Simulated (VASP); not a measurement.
# Na in VASP: further runs

Runs on Na. Level: PBE. Tasks: single point.

Everything below comes from runs of VASP 6.6.1. Logs are shortened: lines on timing, memory, paths and dates and some standing lists are left out, and cuts for length are marked.

## (1) The cell of the first run

Symmetry: P6_3/mmc, No. 194, hexagonal system. The conventional cell has a = 3.845 Å, b = 3.845 Å, c = 5.908 Å, α = 90.00°, β = 90.00°, γ = 120.00°. Na (site symmetry -6m2) has 12 Na at 3.69 to 3.84 Å within 4.9 Å.

This isn't the form of Na at room conditions, which is bcc.

## (2) Single point, PBE (z stretched by -4 % at fixed volume)

INCAR reads:

```
PREC     = Accurate       # precision mode
ENCUT    = 520            # plane-wave cutoff, eV
EDIFF    = 1E-6           # SCF threshold, eV
ISMEAR   = -1             # smearing method
SIGMA    = 0.05           # smearing width, eV
LREAL    = False          # projectors in reciprocal space
LASPH    = True           # aspherical terms in the spheres
NELM     = 100            # most SCF steps
ALGO     = Normal         # electronic algorithm
ISIF     = 2              # what is computed and relaxed
LWAVE    = False          # write WAVECAR
LCHARG   = False          # write CHGCAR
GGA      = PE             # functional
NBANDS   = 14             # bands
```

KPOINTS reads:

```
regular mesh
0
Gamma
  13 13 7
```

POSCAR reads:

```
Na
1.0
    3.8446792938      0.0000000000      0.0000000000
   -1.9223396469      3.3295899378      0.0000000000
    0.0000000000      0.0000000000      5.9078400000
Na
2
Direct
    0.3333333333      0.6666666667      0.2500000000
    0.6666666667      0.3333333333      0.7500000000
```

Potentials or basis: VASP PAW PBE potentials, release 64 (Na_pv).

Run with:

```console
> cat potpaw_PBE.64/Na_pv/POTCAR > POTCAR
> mpirun -np 1 vasp_std > vasp.out
```

OUTCAR:

```text
PREC = Accurate
   ENCUT = 520
   EDIFF = 1E-6
   ISMEAR = -1
   LREAL = False
   LASPH = True
   NELM = 100
   ISIF = 2
   GGA = PE

 ion  position               nearest neighbor table
   1  0.333  0.667  0.250-
   2  0.667  0.333  0.750-

  LATTYP: Found a hexagonal cell.
 ALAT       =     3.8446792938
 C/A-ratio  =     1.5366275178

  Lattice vectors:

 A1 = (   3.8446792938,   0.0000000000,   0.0000000000)
 A2 = (  -1.9223396469,   3.3295899378,   0.0000000000)
 A3 = (   0.0000000000,   0.0000000000,   5.9078400000)

Analysis of symmetry for initial positions (statically):
=====================================================================
 Subroutine PRICEL returns:
 Original cell was already a primitive cell.

 Routine SETGRP: Setting up the symmetry group for a
 hexagonal supercell.

 Subroutine GETGRP returns: Found 24 space group operations
 (whereof 12 operations were pure point group operations)
 out of a pool of 24 trial point group operations.

The static configuration has the point symmetry D_3d.
 The point group associated with its full space group is D_6h.

Analysis of symmetry for dynamics (positions and initial velocities):
=====================================================================
 Subroutine PRICEL returns:
 Original cell was already a primitive cell.

 Routine SETGRP: Setting up the symmetry group for a
 hexagonal supercell.

 Subroutine GETGRP returns: Found 24 space group operations
 (whereof 12 operations were pure point group operations)
 out of a pool of 24 trial point group operations.

The dynamic configuration has the point symmetry D_3d.
 The point group associated with its full space group is D_6h.

 Subroutine INISYM returns: Found 24 space group operations
 (whereof 12 operations are pure point group operations),
 and found     1 'primitive' translations

----------------------------------------------------------------------------------------

                                     Primitive cell

  volume of cell :      75.6275

  direct lattice vectors                    reciprocal lattice vectors
     3.844679294  0.000000000  0.000000000     0.260099718  0.150168642  0.000000000
    -1.922339647  3.329589938  0.000000000     0.000000000  0.300337284  0.000000000
     0.000000000  0.000000000  5.907840000     0.000000000  0.000000000  0.169266602

  length of vectors
     3.844679294  3.844679294  5.907840000     0.300337284  0.300337284  0.169266602
[... 89 lines left out ...]
   POTIM  = 0.5000    time-step for ionic-motion
   TEBEG  =    0.0;   TEEND  =   0.0 temperature during run
   PSTRESS=    0.0 pullay stress
   NELECT =      14.0000    total number of electrons
   NUPDOWN=      -1.0000    fix difference up-down
   EMIN   =  10.00;   EMAX   =-10.00  energy-range for DOS
   EFERMI =   0.00;   METHOD = LEGACY
   ISMEAR =    -1;   SIGMA  =   0.05  broadening in eV -4-tet -1-fermi 0-gaus
   EFERMI_NEDOS =   21; number of points for ismear=-14 and -15
   IALGO  =     38    algorithm
   IMIX   =      4    mixing-type and parameters
     AMIX     =   0.40;   BMIX     =  1.00
     AMIX_MAG =   1.60;   BMIX_MAG =  1.00
  volume/ion in A,a.u.               =      37.81       255.18
  Fermi-wavevector in a.u.,A,eV,Ry     =   0.933020  1.763152 11.844231  0.870526
  Thomas-Fermi vector in A             =   2.059678
   LORBIT       =      0    0 simple, 1 ext, 2 COOP (PROOUT), +10 PAW based schemes
   GGA     = PE    functional components
   LHFCALC =     F    Hartree Fock is set to
   AEXX    =    0.0000 exact exchange contribution
   IVDW    =     0    specifies the selected vdW correction
   LEPSILON=     F    determine dielectric tensor
   LRPA    =     F    only Hartree local field effects (RPA)
 non-spin polarized calculation
  energy-cutoff  :      520.00
  volume of cell :       75.63
 maximum number of plane-waves:      2077
 NGX is ok and might be reduce to    30

 number of electron      13.9999990 magnetization

 Free energy of the ion-electron system (eV)
  ---------------------------------------------------
  ext. energy  EPLUGINS =         0.00000000
  ---------------------------------------------------
  free energy    TOTEN  =        -2.61872052 eV

  energy without entropy =       -2.60969021  energy(sigma->0) =       -2.61420536

 E-fermi :   0.2699     XC(G=0):  -6.4497

 val. band max:        0.2629782304   @ k =   0.3846   0.1538   0.1429
 cond. band min:       0.2839067430   @ k =   0.4615   0.0000   0.2857
 fundamental gap:      0.0209285126
 Fermi energy:         0.2698616350

 k-point     1 :       0.0000    0.0000    0.0000
  band No.  band energies     occupation
      1     -24.6815      2.00000
      2     -24.6489      2.00000
      3     -24.6489      2.00000
      4     -24.6437      2.00000
      5     -24.6425      2.00000
      6     -24.6425      2.00000
      7      -2.9653      2.00000
      8       1.1110      0.00000
      9       1.5793      0.00000
     10       9.6553      0.00000
     11       9.6553      0.00000
     12       9.9280      0.00000
     13       9.9280      0.00000
     14      10.4570      0.00000
[... 377 lines left out ...]
      1     -24.6775      2.00000
      2     -24.6526      2.00000
      3     -24.6501      2.00000
      4     -24.6493      2.00000
      5     -24.6447      2.00000
      6     -24.6435      2.00000
      7      -2.5438      2.00000
      8       0.5175      0.01402
      9       2.9314      0.00000
     10       6.6195      0.00000
     11       8.3503      0.00000
     12       8.5898      0.00000
     13       9.6603      0.00000
     14      10.9033      0.00000

 [... further k-points ...]

------------------------ aborting loop because EDIFF is reached ----------------------------------------

  FORCE on cell =-STRESS in cart. coord.  units (eV):
  Direction    XX          YY          ZZ          XY          YZ          ZX
  --------------------------------------------------------------------------------------
  -------------------------------------------------------------------------------------
  Total       -0.1378835     -0.1378835      0.0944387      0.0000000     -0.0000000      0.0000000
  in kB       -2.9210792     -2.9210792      2.0006951      0.0000000     -0.0000000      0.0000000
  external PRESSURE =      -1.2804878 kB  Pullay stress =       0.0000000 kB

 VOLUME and BASIS-vectors are now :
 -----------------------------------------------------------------------------
  energy-cutoff  :      520.00
  volume of cell :       75.63
      direct lattice vectors                 reciprocal lattice vectors
     3.844679294  0.000000000  0.000000000     0.260099718  0.150168642  0.000000000
    -1.922339647  3.329589938  0.000000000     0.000000000  0.300337284  0.000000000
     0.000000000  0.000000000  5.907840000     0.000000000  0.000000000  0.169266602

 POSITION                                       TOTAL-FORCE (eV/Angst)
 -----------------------------------------------------------------------------------
     -0.00000      2.21973      1.47696         0.000000      0.000000      0.000000
      1.92234      1.10986      4.43088        -0.000000     -0.000000     -0.000000
 -----------------------------------------------------------------------------------
    total drift:                               -0.000000      0.000000      0.000000

  FREE ENERGIE OF THE ION-ELECTRON SYSTEM (eV)
  ---------------------------------------------------
  free  energy   TOTEN  =        -2.6187205184 eV

  energy  without entropy=       -2.6096902116  energy(sigma->0) =       -2.61420536
```

OSZICAR:

```text
N       E                     dE             d eps       ncg     rms          rms(c)
DAV:   1     0.997047948997E+02    0.99705E+02   -0.75588E+03  2352   0.958E+02
DAV:   2     0.128223977575E+01   -0.98423E+02   -0.97345E+02  2460   0.275E+02
DAV:   3    -0.256494429778E+01   -0.38472E+01   -0.38434E+01  2976   0.623E+01
DAV:   4    -0.261881677801E+01   -0.53872E-01   -0.53871E-01  2706   0.801E+00
DAV:   5    -0.262003753915E+01   -0.12208E-02   -0.12208E-02  2934   0.122E+00    0.284E-01
DAV:   6    -0.261928193068E+01    0.75561E-03   -0.10206E-03  2894   0.393E-01    0.191E-01
DAV:   7    -0.261873802635E+01    0.54390E-03   -0.18243E-03  3306   0.458E-01    0.228E-02
DAV:   8    -0.261872066148E+01    0.17365E-04   -0.13297E-04  3036   0.197E-01    0.420E-03
DAV:   9    -0.261872051841E+01    0.14306E-06   -0.25421E-06  2620   0.254E-02
   1 F= -.26187205E+01 E0= -.26142054E+01  d E =-.903031E-02
```

It took 25 s on 1 thread of AMD EPYC 9R45 (Zen 5), shared host; peak memory 0.19 GiB.

Results:

| Item | Value |
| --- | --- |
| Free energy | -2.6187 eV |
| Pressure | -0.1 GPa |
| Band gap on the k mesh | zero (bands 7 and 8 overlap by 3.14 eV) |

Caveat: the cell differs from its parent crystal (z stretched by -4 % at fixed volume).

## (3) Single point, PBE (equal xy, yz and zx shear strains of -1.5 %)

INCAR reads:

```
PREC = Accurate ; ENCUT = 520
EDIFF = 1E-7 ; ISMEAR = -1
SIGMA = 0.05 ; LREAL = False
LASPH = True ; NELM = 80
ALGO = Normal ; ISIF = 2
LWAVE = False ; LCHARG = False
GGA = PE ; NBANDS = 14
```

KPOINTS is that of step 2.

POSCAR reads:

```
Na
1.0
    3.7670009976     -0.0282525075     -0.0282525075
   -1.9079678880      3.2764448137     -0.0103411355
   -0.0461550000     -0.0461550000      6.1540000000
Na
2
Direct
    0.3333333333      0.6666666667      0.2500000000
    0.6666666667      0.3333333333      0.7500000000
```

Potentials or basis: VASP PAW PBE potentials, release 64 (Na_pv).

Run with:

```console
> cat potpaw_PBE.64/Na_pv/POTCAR > POTCAR
> mpirun -np 1 vasp_std > vasp.out
```

OUTCAR:

```text
PREC = Accurate
   ENCUT = 520
   EDIFF = 1E-7
   ISMEAR = -1
   LREAL = False
   LASPH = True
   NELM = 80
   ISIF = 2
   GGA = PE

 ion  position               nearest neighbor table
   1  0.333  0.667  0.250-
   2  0.667  0.333  0.750-

  LATTYP: Found a triclinic cell.
 ALAT       =     3.7427592535
 B/A-ratio  =     1.0065335840
 C/A-ratio  =     1.6443339622
 COS(alpha) =     0.0149420690
 COS(beta)  =     0.0205446045
 COS(gamma) =     0.4902420347

  Lattice vectors:

 A1 = (   1.8590331096,   3.2481923062,  -0.0385936430)
 A2 = (   3.7670009976,  -0.0282525075,  -0.0282525075)
 A3 = (   0.0461550000,   0.0461550000,  -6.1540000000)

Analysis of symmetry for initial positions (statically):
=====================================================================
 Subroutine PRICEL returns:
 Original cell was already a primitive cell.

 Routine SETGRP: Setting up the symmetry group for a
 triclinic supercell.

 Subroutine GETGRP returns: Found  2 space group operations
 (whereof  2 operations were pure point group operations)
[... 175 lines left out ...]
      4     -24.6396      2.00000
      5     -24.6393      2.00000
      6     -24.6389      2.00000
      7      -2.9652      2.00000
      8       0.8249      0.00003
      9       1.2114      0.00000
     10      10.0273      0.00000
     11      10.2640      0.00000
     12      10.3553      0.00000
     13      10.5478      0.00000
     14      10.7153      0.00000
[... 377 lines left out ...]
      1     -24.6621      2.00000
      2     -24.6609      2.00000
      3     -24.6594      2.00000
      4     -24.6497      2.00000
      5     -24.6448      2.00000
      6     -24.6436      2.00000
      7      -1.3231      2.00000
      8       2.2908      0.00000
      9       2.7117      0.00000
     10       4.1117      0.00000
     11       5.0855      0.00000
     12       7.3935      0.00000
     13       8.2224      0.00000
     14       8.3713      0.00000

 [... further k-points ...]

------------------------ aborting loop because EDIFF is reached ----------------------------------------

  FORCE on cell =-STRESS in cart. coord.  units (eV):
  Direction    XX          YY          ZZ          XY          YZ          ZX
  --------------------------------------------------------------------------------------
  -------------------------------------------------------------------------------------
  Total       -0.0867048     -0.0872273     -0.0327834      0.0255288      0.0281399      0.0280118
  in kB       -1.8371630     -1.8482341     -0.6946379      0.5409221      0.5962482      0.5935349
  external PRESSURE =      -1.4600117 kB  Pullay stress =       0.0000000 kB

 VOLUME and BASIS-vectors are now :
 -----------------------------------------------------------------------------
  energy-cutoff  :      520.00
  volume of cell :       75.61
      direct lattice vectors                 reciprocal lattice vectors
     3.767000998 -0.028252507 -0.028252507     0.266651564  0.155288850  0.003164553
    -1.907967888  3.276444814 -0.010341135     0.002316614  0.306565206  0.002316614
    -0.046155000 -0.046155000  6.154000000     0.001228068  0.001228068  0.162514359

 POSITION                                       TOTAL-FORCE (eV/Angst)
 -----------------------------------------------------------------------------------
     -0.02785      2.16334      1.52219         0.005799      0.000102      0.000438
      1.84073      1.03870      4.59322        -0.005799     -0.000102     -0.000438
 -----------------------------------------------------------------------------------
    total drift:                                0.000000     -0.000000      0.000000

  FREE ENERGIE OF THE ION-ELECTRON SYSTEM (eV)
  ---------------------------------------------------
  free  energy   TOTEN  =        -2.6244557115 eV

  energy  without entropy=       -2.6162397778  energy(sigma->0) =       -2.62034774
```

OSZICAR:

```text
N       E                     dE             d eps       ncg     rms          rms(c)
DAV:   1     0.999346780624E+02    0.99935E+02   -0.76029E+03 16584   0.952E+02
DAV:   2     0.132193225571E+01   -0.98613E+02   -0.97574E+02 17146   0.275E+02
DAV:   3    -0.257049174747E+01   -0.38924E+01   -0.38884E+01 21142   0.627E+01
DAV:   4    -0.262451552435E+01   -0.54024E-01   -0.54022E-01 18248   0.794E+00
DAV:   5    -0.262572955093E+01   -0.12140E-02   -0.12140E-02 21234   0.121E+00    0.284E-01
DAV:   6    -0.262500799670E+01    0.72155E-03   -0.10130E-03 20204   0.393E-01    0.191E-01
DAV:   7    -0.262447145826E+01    0.53654E-03   -0.17911E-03 23110   0.457E-01    0.227E-02
DAV:   8    -0.262445507396E+01    0.16384E-04   -0.12759E-04 21358   0.193E-01    0.410E-03
DAV:   9    -0.262445522216E+01   -0.14820E-06   -0.23043E-06 20368   0.238E-02    0.191E-03
DAV:  10    -0.262445573698E+01   -0.51483E-06   -0.22875E-07 19036   0.480E-03    0.199E-04
DAV:  11    -0.262445571150E+01    0.25479E-07   -0.52136E-09 10598   0.966E-04
   1 F= -.26244557E+01 E0= -.26203477E+01  d E =-.821593E-02
```

Run time: 2.8 min. Hardware: 1 thread of AMD EPYC 9R45 (Zen 5), shared host; peak memory 0.5 GiB.

Results:

```
Free energy            : -2.6245 eV
Pressure               : -0.1 GPa
Largest force          : 0.006 eV/Å
Band gap on the k mesh : zero (bands 7 and 8 overlap by 3.45 eV)
```

Forces on the atoms (eV/Å):
```
Na   0.006  0.000  0.000
Na  -0.006  0.000  0.000
```

Stress tensor (GPa, compression positive):
```
-0.18  0.05  0.06
 0.05 -0.18  0.06
 0.06  0.06 -0.07
```

Caveat: the cell differs from its parent crystal (equal xy, yz and zx shear strains of -1.5 %).

## (4) Single point, PBE (35.54 Å³/atom)

This run uses another cell than the first one, of 35.54 Å³/atom.

INCAR reads:

```
SYSTEM = Na
ALGO = Normal ; EDIFF = 1E-6
ENCUT = 520 ; GGA = PE
ISIF = 2 ; ISMEAR = -1
LASPH = .TRUE. ; LCHARG = .FALSE.
LREAL = .FALSE. ; LWAVE = .FALSE.
NBANDS = 14 ; NELM = 60
PREC = Accurate ; SIGMA = 0.05
```

KPOINTS reads:

```
k-points
0
G
  13 13 7
  0 0 0
```

POSCAR reads:

```
Na
1.0
    3.6901018488      0.0000000000      0.0000000000
   -1.8450509244      3.1957219436      0.0000000000
    0.0000000000      0.0000000000      6.0283729130
Na
2
Direct
    0.3333333333      0.6666666667      0.2500000000
    0.6666666667      0.3333333333      0.7500000000
```

Run with:

```console
> cat potpaw_PBE.64/Na_pv/POTCAR > POTCAR
> mpirun -np 1 vasp_std > vasp.out
```

Wall time 44 s (1 thread of Oxide Virtual Turin-like, shared host); peak memory 0.17 GiB.

The run converged. Its results:

* Free energy: -2.6223 eV
* Pressure: 0.3 GPa
* Band gap on the k mesh: zero (bands 7 and 8 overlap by 3.46 eV)

Stress tensor (GPa, compression positive):
```
0.30 0.00 0.00
0.00 0.30 0.00
0.00 0.00 0.44
```

Levels at points of the mesh, in eV from the Fermi level:
| k point | band 3 | band 4 | band 5 | band 6 | band 7 | band 8 | band 9 | band 10 | band 11 | band 12 |
| --- | --- | --- | --- | --- | --- | --- | --- | --- | --- | --- |
| (0.00, 0.00, 0.00) | -24.87 | -24.86 | -24.86 | -24.86 | -3.36 | 0.56 | 1.01 | 10.23 | 10.23 | 10.64 |

## (5) Single point, PBE (36.30 Å³/atom)

This run uses another cell than the first one, of 36.30 Å³/atom.

INCAR reads:

```
SYSTEM = Na
ALGO = Normal ; EDIFF = 1E-6
ENCUT = 520 ; GGA = PE
ISIF = 2 ; ISMEAR = -1
LASPH = .True. ; LCHARG = .False.
LREAL = .False. ; LWAVE = .False.
NBANDS = 14 ; NELM = 100
PREC = Accurate ; SIGMA = 0.05
```

KPOINTS reads:

```
k-points
0
Gamma
  13 13 7
  0 0 0
```

POSCAR reads:

```
Na
1.0
    3.7160893377      0.0000000000      0.0000000000
   -1.8580446689      3.2182277692      0.0000000000
    0.0000000000      0.0000000000      6.0708276422
Na
2
Direct
    0.3333333333      0.6666666667      0.2500000000
    0.6666666667      0.3333333333      0.7500000000
```

Run with:

```console
> cat potpaw_PBE.64/Na_pv/POTCAR > POTCAR
> mpirun -np 1 vasp_std > vasp.out
```

It took 54 s on 1 thread of Oxide Virtual Turin-like, shared host; peak memory 0.18 GiB.

It converged, with:

| Item | Value |
| --- | --- |
| Free energy | -2.6248 eV |
| Pressure | 0.2 GPa |
| Band gap on the k mesh | zero (bands 7 and 8 overlap by 3.42 eV) |

Stress tensor (GPa, compression positive):
```
0.13 0.00 0.00
0.00 0.13 0.00
0.00 0.00 0.26
```

Levels at points of the mesh, in eV from the Fermi level:
| k point | band 4 | band 5 | band 6 | band 7 | band 8 | band 9 | band 10 | band 11 |
| --- | --- | --- | --- | --- | --- | --- | --- | --- |
| (0.00, 0.00, 0.00) | -24.88 | -24.88 | -24.88 | -3.32 | 0.56 | 0.98 | 10.11 | 10.11 |

(Part 1 of 2 ends here.)

The gap in the log of VASP goes by the Fermi energy; the results here count the filled bands.